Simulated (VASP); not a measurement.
# Sn2Sb4Pb (P1) in VASP: single point with PBEsol

Aim: the single point of Sn2Sb4Pb with PBEsol.

All numbers are computed with VASP 6.6.1; they aren't measurements. Logs are shortened: lines on timing, memory, paths and dates and some standing lists are left out, and cuts for length are marked.

**1. The cell of the first run**

The typed cell holds 7 atoms: a = 4.401 Å, b = 10.976 Å, c = 11.791 Å, α = 21.71°, β = 90.11°, γ = 90.11°.

**2. Single point, PBEsol**

INCAR reads:

```
SYSTEM = Sn2Sb4Pb
PREC = Accurate ; ENCUT = 520
EDIFF = 1E-6 ; ISMEAR = -1
SIGMA = 0.05 ; LREAL = .False.
LASPH = .True. ; NELM = 100
ALGO = Normal ; ISIF = 2
LWAVE = .False. ; LCHARG = .True.
GGA = PS ; LELF = .True.
LVHAR = .True. ; NBANDS = 40
```

KPOINTS reads:

```
regular mesh
0
Gamma
  4 4 4
  0 0 0
```

POSCAR reads:

```
Sn2Sb4Pb
1.0
    4.4009887293     -0.0032839557     -0.0064403047
   -0.0047428475      1.0269549508     10.9279705993
   -0.0095370770     -3.3164815030     11.3147932651
Sn Sb Pb
2 4 1
Direct
    0.0068083840      0.3909769814     -0.2279478987
    0.5069527187      0.6500089817      1.2414226542
    0.0045880795      0.1220679657      0.7646578676
    0.5065911162      0.8708461728      0.2921025714
    0.0077336094      0.6792512996      0.7612711669
    0.5076334645      0.2096401975      0.2246445862
    0.0080365342      0.3951864366      0.2701468659
```

Potentials or basis: VASP PAW PBE potentials, release 64 (Sn_d, Sb, Pb_d).

Launch:

```bash
cat potpaw_PBE.64/Sn_d/POTCAR potpaw_PBE.64/Sb/POTCAR potpaw_PBE.64/Pb_d/POTCAR > POTCAR
mpirun -np 1 vasp_std > vasp.out
```

OUTCAR:

```text
SYSTEM = Sn2Sb4Pb
   PREC = Accurate
   ENCUT = 520
   EDIFF = 1E-6
   ISMEAR = -1
   LREAL = .False.
   LASPH = .True.
   NELM = 100
   ISIF = 2
   GGA = PS

 ion  position               nearest neighbor table
   1  0.007  0.391  0.772-   3 3.03   4 3.04   4 3.04   5 3.05   4 3.16   4 3.16
   2  0.507  0.650  0.241-   4 2.99   3 3.02   3 3.03   3 3.16   3 3.18   7 3.31   7 3.33
   3  0.005  0.122  0.765-   2 3.02   1 3.03   2 3.03   2 3.16   2 3.18   7 3.24   7 3.29
   4  0.507  0.871  0.292-   2 2.99   6 2.99   1 3.04   1 3.04   1 3.16   1 3.16
   5  0.008  0.679  0.761-   6 2.99   6 2.99   1 3.05   6 3.21   6 3.21   7 3.28   7 3.31
   6  0.508  0.210  0.225-   5 2.99   5 2.99   4 2.99   5 3.21   5 3.21   7 3.36   7 3.36
   7  0.008  0.395  0.270-   3 3.24   5 3.28   3 3.29   5 3.31   2 3.31   2 3.33   6 3.36   6 3.36

  LATTYP: Found a triclinic cell.
 ALAT       =     4.4009946668
 B/A-ratio  =     1.4074010266
 C/A-ratio  =     2.8665490982
 COS(alpha) =     0.0003292741
 COS(beta)  =     0.3473152067
 COS(gamma) =     0.7101873842

  Lattice vectors:

 A1 = (  -4.4009887293,   0.0032839557,   0.0064403047)
 A2 = (  -4.3961944998,   4.3467204095,  -0.3803823611)
 A3 = (  -4.4010401113,  -5.3671074489, -10.5347076288)

Analysis of symmetry for initial positions (statically):
=====================================================================
 Subroutine PRICEL returns:
 Original cell was already a primitive cell.

 Routine SETGRP: Setting up the symmetry group for a
 triclinic supercell.

 Subroutine GETGRP returns: Found  1 space group operations
 (whereof  1 operations were pure point group operations)
 out of a pool of  2 trial point group operations.

The static configuration has the point symmetry C_1 .

Analysis of symmetry for dynamics (positions and initial velocities):
=====================================================================
 Subroutine PRICEL returns:
 Original cell was already a primitive cell.

 Routine SETGRP: Setting up the symmetry group for a
 triclinic supercell.

 Subroutine GETGRP returns: Found  1 space group operations
 (whereof  1 operations were pure point group operations)
 out of a pool of  2 trial point group operations.

The dynamic configuration has the point symmetry C_1 .

 Subroutine INISYM returns: Found  1 space group operations
 (whereof  1 operations are pure point group operations),
 and found     1 'primitive' translations

----------------------------------------------------------------------------------------

                                     Primitive cell

  volume of cell :     210.6410

  direct lattice vectors                    reciprocal lattice vectors
     4.400988729 -0.003283956 -0.006440305     0.227221666 -0.000240013  0.000121172
    -0.004742848  1.026954951 10.927970599     0.000277802  0.236403265  0.069292446
    -0.009537077 -3.316481503 11.314793265    -0.000138971 -0.228321403  0.021456421

  length of vectors
     4.400994667 10.976119550 11.790830639     0.227221825  0.246349394  0.229327408

  position of ions in fractional coordinates (direct lattice)
     0.006808384  0.390976981  0.772052101
     0.506952719  0.650008982  0.241422654
     0.004588080  0.122067966  0.764657868
     0.506591116  0.870846173  0.292102571
     0.007733609  0.679251300  0.761271167
     0.507633465  0.209640198  0.224644586
     0.008036534  0.395186437  0.270146866

  ion indices of the primitive-cell ions
   primitive index   ion index
                 1           1
                 2           2
                 3           3
                 4           4
                 5           5
                 6           6
                 7           7

----------------------------------------------------------------------------------------

 KPOINTS: regular mesh

Automatic generation of k-mesh.
 Grid dimensions read from file:
 generate k-points for:    4    4    4

 Generating k-lattice:

  Cartesian coordinates                     Fractional coordinates (reciprocal lattice)
     0.056805417 -0.000060003  0.000030293     0.250000000  0.000000000  0.000000000
     0.000069450  0.059100816  0.017323112     0.000000000  0.250000000  0.000000000
    -0.000034743 -0.057080351  0.005364105     0.000000000 -0.000000000  0.250000000

  Length of vectors
     0.056805456  0.061587348  0.057331852

  Shift w.r.t. Gamma in fractional coordinates (k-lattice)
     0.000000000  0.000000000  0.000000000

 Subroutine IBZKPT returns following result:
 ===========================================

 Found     36 irreducible k-points:

 Following reciprocal coordinates:
            Coordinates               Weight
  0.000000  0.000000  0.000000      1.000000
  0.250000  0.000000  0.000000      2.000000
  0.500000  0.000000  0.000000      1.000000
  0.000000  0.250000  0.000000      2.000000
  0.250000  0.250000  0.000000      2.000000
  0.500000  0.250000  0.000000      2.000000
[... 16 lines left out ...]
  0.000000 -0.250000  0.250000      2.000000
  0.250000 -0.250000  0.250000      2.000000
 [... further k-points ...]
   k-points           NKPTS =     36   k-points in BZ     NKDIM =     36   number of bands    NBANDS=     40
   number of dos      NEDOS =    301   number of ions     NIONS =      7
   total plane-waves  NPLWV = 272160
   dimension x,y,z NGX =    36 NGY =   84 NGZ =   90
   dimension x,y,z NGXF=    72 NGYF=  168 NGZF=  180
   ions per type =               2   4   1
   NGX,Y,Z   is equivalent  to a cutoff of  13.60, 12.72, 12.69 a.u.
   NGXF,Y,Z  is equivalent  to a cutoff of  27.20, 25.45, 25.38 a.u.
 SYSTEM =  Sn2Sb4Pb
   PREC   = accura    normal or accurate (medium, high low for compatibility)
   ISTART =      0    job   : 0-new  1-cont  2-samecut
   ICHARG =      2    charge: 1-file 2-atom 10-const
   ISPIN  =      1    spin polarized calculation?
   LNONCOLLINEAR =      F non collinear calculations
   LSORBIT =      F    spin-orbit coupling
   LASPH  =      T    aspherical Exc in radial PAW
   ENCUT  =  520.0 eV  38.22 Ry    6.18 a.u.   8.18 20.41 21.92*2*pi/ulx,y,z
   NELM   =    100;   NELMIN=  2; NELMDL= -5     # of ELM steps
   EDIFF  = 0.1E-05   stopping-criterion for ELM
   LREAL  =      F    real-space projection
   EDIFFG = 0.1E-04   stopping-criterion for IOM
   NSW    =      0    number of steps for IOM
   IBRION =     -1    ionic relax: 0-MD 1-quasi-New 2-CG
   NFREE  =      0    steps in history (QN), initial steepest desc. (CG)
   ISIF   =      2    stress and relaxation
   ISYM   =      2    0-nonsym 1-usesym 2-fastsym
   POTIM  = 0.5000    time-step for ionic-motion
   TEBEG  =    0.0;   TEEND  =   0.0 temperature during run
   PSTRESS=    0.0 pullay stress
   NELECT =      62.0000    total number of electrons
   NUPDOWN=      -1.0000    fix difference up-down
   EMIN   =  10.00;   EMAX   =-10.00  energy-range for DOS
   EFERMI =   0.00;   METHOD = LEGACY
   ISMEAR =    -1;   SIGMA  =   0.05  broadening in eV -4-tet -1-fermi 0-gaus
   EFERMI_NEDOS =   21; number of points for ismear=-14 and -15
   IALGO  =     38    algorithm
   IMIX   =      4    mixing-type and parameters
     AMIX     =   0.40;   BMIX     =  1.00
     AMIX_MAG =   1.60;   BMIX_MAG =  1.00
  volume/ion in A,a.u.               =      30.09       203.07
  Fermi-wavevector in a.u.,A,eV,Ry     =   1.088991  2.057895 16.135179  1.185902
  Thomas-Fermi vector in A             =   2.225185
   LORBIT       =      0    0 simple, 1 ext, 2 COOP (PROOUT), +10 PAW based schemes
   GGA     = PS    functional components
   LHFCALC =     F    Hartree Fock is set to
   AEXX    =    0.0000 exact exchange contribution
   IVDW    =     0    specifies the selected vdW correction
   LEPSILON=     F    determine dielectric tensor
   LRPA    =     F    only Hartree local field effects (RPA)
 non-spin polarized calculation
  energy-cutoff  :      520.00
  volume of cell :      210.64
 maximum number of plane-waves:      5716
 NGX is ok and might be reduce to    36

 number of electron      62.0000008 magnetization

 Free energy of the ion-electron system (eV)
  ---------------------------------------------------
  ext. energy  EPLUGINS =         0.00000000
  ---------------------------------------------------
  free energy    TOTEN  =       -30.46547307 eV

  energy without entropy =      -30.43496866  energy(sigma->0) =      -30.45022087

 E-fermi :   6.8121     XC(G=0):  -9.8049

 val. band max:        6.8046634197   @ k =  -0.2500   0.2500   0.5000
 cond. band min:       6.8662538724   @ k =   0.0000   0.5000   0.2500
 fundamental gap:      0.0615904527
 Fermi energy:         6.8120939182

 k-point     1 :       0.0000    0.0000    0.0000
  band No.  band energies     occupation
      1     -14.5245      2.00000
      2     -14.5026      2.00000
      3     -14.5019      2.00000
      4     -14.4951      2.00000
      5     -14.4932      2.00000
      6     -14.4885      2.00000
[... 32 lines left out ...]
     39      10.7942      0.00000
     40      10.8974      0.00000

 k-point     2 :       0.2500    0.0000    0.0000
  band No.  band energies     occupation
      1     -14.5216      2.00000
      2     -14.5063      2.00000
      3     -14.5028      2.00000
      4     -14.4981      2.00000
      5     -14.4896      2.00000
      6     -14.4873      2.00000
[... 32 lines left out ...]
     39      10.2406      0.00000
     40      10.7175      0.00000

 k-point     3 :       0.5000    0.0000    0.0000
  band No.  band energies     occupation
      1     -14.5189      2.00000
      2     -14.5105      2.00000
      3     -14.5034      2.00000
      4     -14.5026      2.00000
      5     -14.4874      2.00000
      6     -14.4865      2.00000
[... 853 lines left out ...]
  band No.  band energies     occupation
      1     -14.5175      2.00000
      2     -14.5106      2.00000
      3     -14.5030      2.00000
      4     -14.4992      2.00000
      5     -14.4910      2.00000
      6     -14.4864      2.00000
[... 32 lines left out ...]
     39       9.0427      0.00000
     40       9.9979      0.00000

 k-point    24 :       0.2500   -0.2500    0.2500
  band No.  band energies     occupation
      1     -14.5199      2.00000
      2     -14.5100      2.00000
      3     -14.5090      2.00000
      4     -14.4949      2.00000
      5     -14.4907      2.00000
      6     -14.4870      2.00000
[... 32 lines left out ...]
     39      10.9016      0.00000
     40      11.0675      0.00000

 [... further k-points ...]
[... 5 lines left out ...]
  --------------------------------------------------------------------------------------
  -------------------------------------------------------------------------------------
  Total        0.0546383      0.0674409      0.0597593     -0.0079040     -0.0018090      0.0060015
  in kB        0.4155898      0.5129689      0.4545414     -0.0601192     -0.0137595      0.0456489
  external PRESSURE =       0.4610334 kB  Pullay stress =       0.0000000 kB

 VOLUME and BASIS-vectors are now :
 -----------------------------------------------------------------------------
  energy-cutoff  :      520.00
  volume of cell :      210.64
      direct lattice vectors                 reciprocal lattice vectors
     4.400988729 -0.003283956 -0.006440305     0.227221666 -0.000240013  0.000121172
    -0.004742848  1.026954951 10.927970599     0.000277802  0.236403265  0.069292446
    -0.009537077 -3.316481503 11.314793265    -0.000138971 -0.228321403  0.021456421

 POSITION                                       TOTAL-FORCE (eV/Angst)
 -----------------------------------------------------------------------------------
      0.02075     -2.15900     13.00815         0.000297     -0.000673      0.000877
      2.22571     -0.13481      9.83166        -0.001264     -0.001100     -0.007068
      0.01232     -2.41063      9.98587         0.001105      0.002050     -0.005283
      2.22259     -0.07610     12.81840         0.000358      0.000273     -0.008703
      0.02355     -1.82721     16.03641        -0.001175      0.019784      0.004077
      2.23095     -0.53141      4.82948         0.000719     -0.018123      0.008172
      0.03092     -0.49012      7.37519        -0.000040     -0.002211      0.007928
 -----------------------------------------------------------------------------------
    total drift:                               -0.000135      0.000466     -0.001150

  FREE ENERGIE OF THE ION-ELECTRON SYSTEM (eV)
  ---------------------------------------------------
  free  energy   TOTEN  =       -30.4654730681 eV

  energy  without entropy=      -30.4349686619  energy(sigma->0) =      -30.45022087
```

Wall time 7.7 min (1 thread of Intel Xeon Platinum 8488C (Sapphire Rapids), shared host); peak memory 0.74 GiB.

What came out:

- Free energy: -30.4655 eV
- Pressure: 0.0 GPa
- Largest force: 0.020 eV/Å
- Band gap on the k mesh: zero (bands 31 and 32 overlap by 1.89 eV)

Forces in eV/Å, atoms in the order of the input:
```
Sn   0.000 -0.001  0.001
Sn  -0.001 -0.001 -0.007
Sb   0.001  0.002 -0.005
Sb   0.000  0.000 -0.009
Sb  -0.001  0.020  0.004
Sb   0.001 -0.018  0.008
Pb   0.000 -0.002  0.008
```

Caveat: the k points lie up to 0.36 Å⁻¹ apart, too coarse for converged energies and pressures of a metal; the PAW data sets were made with another functional, which shifts forces and pressure a little; spin-orbit coupling is left out, which moves the levels of the heavy elements.

The gap in the log of VASP goes by the Fermi energy; the results here count the filled bands.